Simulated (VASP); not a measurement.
CrC2, 6 atoms in the cell. It takes space group P-3m1 (No. 164, trigonal). Conventional cell: a = 2.532 Å, b = 2.532 Å, c = 9.991 Å, α = 90.00°, β = 90.00°, γ = 120.00°. Within 3.2 Å of Cr (site symmetry 3m) lie 6 C at 2.42 to 2.43 Å and 9 Cr at 2.52 to 2.53 Å. C (site symmetry 3m) has 3 C at 1.46 Å within 2.0 Å. Within 2.0 Å of C (site symmetry 3m) lie 3 C at 1.46 Å. 

| Item | Value |
| --- | --- |
| Program | VASP 6.6.1 |
| Task | single point |
| Functional | PBE |
| Potentials or basis | VASP PAW PBE potentials, release 64 (Cr_pv, C) |
| Cutoff | 600 eV |
| k mesh | 12 × 12 × 4 |
| Occupations | gaussian, width 0.1 eV |
| Spin | collinear spin, ferromagnetic start |
| Starting moments | [0.39, 0.39, 0.0, 0.0, 0.0, 0.0] μB |
| Dipole correction | no |
| Further INCAR settings | ALGO = Normal; EDIFF = 1e-06; NBANDS = 33 |

Potentials or basis: VASP PAW PBE potentials, release 64 (Cr_pv, C).

Run with:

```sh
$ cat potpaw_PBE.64/Cr_pv/POTCAR potpaw_PBE.64/C/POTCAR > POTCAR
$ mpirun -np 1 vasp_std > vasp.out
```

Hardware: 1 thread of Oxide Virtual Turin-like Processor, with other jobs on the host.

Problem. Estimate the wall time of this run.

Solution. Run time: 5.6 min on 1 thread of Oxide Virtual Turin-like Processor, with other jobs on the host, peak memory 0.31 GiB. Counts: scf iterations 16, k points 69.
